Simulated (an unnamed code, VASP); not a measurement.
**TeAs2 in VASP and in the unnamed code**

```
Te As
1.0
    -3.55645    3.55645    2.94052
     3.55645   -3.55645    2.94052
     3.55645    3.55645   -2.94052
Te As
2 4
Direct
  0.75000 0.25000 0.50000
  0.00000 0.00000 0.00000
  0.37500 0.62500 0.25000
  0.37500 0.12500 0.75000
  0.37500 0.62500 0.75000
  0.87500 0.62500 0.25000
```

Alike in both runs: task single point; functional PBE; k mesh 1 × 1 × 1; occupations gaussian, width 0.1 eV; no spin polarisation.

```csv
,VASP,unnamed code
version,VASP 6.6.1,unnamed code
potentials or method,"VASP PAW PBE potentials, release 64 (Te, As)","scalar-relativistic, plane waves, PAW"
plane-wave cutoff (eV),520,420
valence electrons in the cell,32,92
```

|  | VASP | unnamed code | unnamed code less VASP |
| --- | --- | --- | --- |
| gap on the k mesh at the Fermi level (eV) | 2.10 | 2.10 | +0.004 |
| least direct gap on the mesh (eV) | 2.10 | 2.10 | +0.004 |
| pressure (GPa) | -15.3 | -15.2 | +0.05 |
| traceless stress, the component that is largest in VASP (GPa) | -5.82 | -5.81 | +0.008 |

With one functional, cell and mesh, what is left measures potentials, basis and numerics. VASP's potentials hold 32 valence electrons a cell and the unnamed code's 92, so a difference there can come from the potentials and not from the codes.

The k mesh is coarse, so the values compare programs but aren't converged. Neither program's run includes spin-orbit coupling.

Run times:

|  | VASP | unnamed code |
| --- | --- | --- |
| wall time | not given | 0.46 s |
| run on | 1 core | 1 thread |
| processor | Intel Xeon 6975P-C (Granite Rapids) | AMD EPYC 9R45 (Zen 5) |
| launch command | `mpirun -np 1 vasp_gam > vasp.out` | `dft run input.yaml --threads 1 --pin off --max-ram 2560MiB --backend cpu --events-out ev --progress --plain --runs-dir out` |

Each run was timed once on a host shared with other jobs, which can slow it. A time includes anything else that the run computed. The unnamed code was a development build. These times show the scale of the cost.
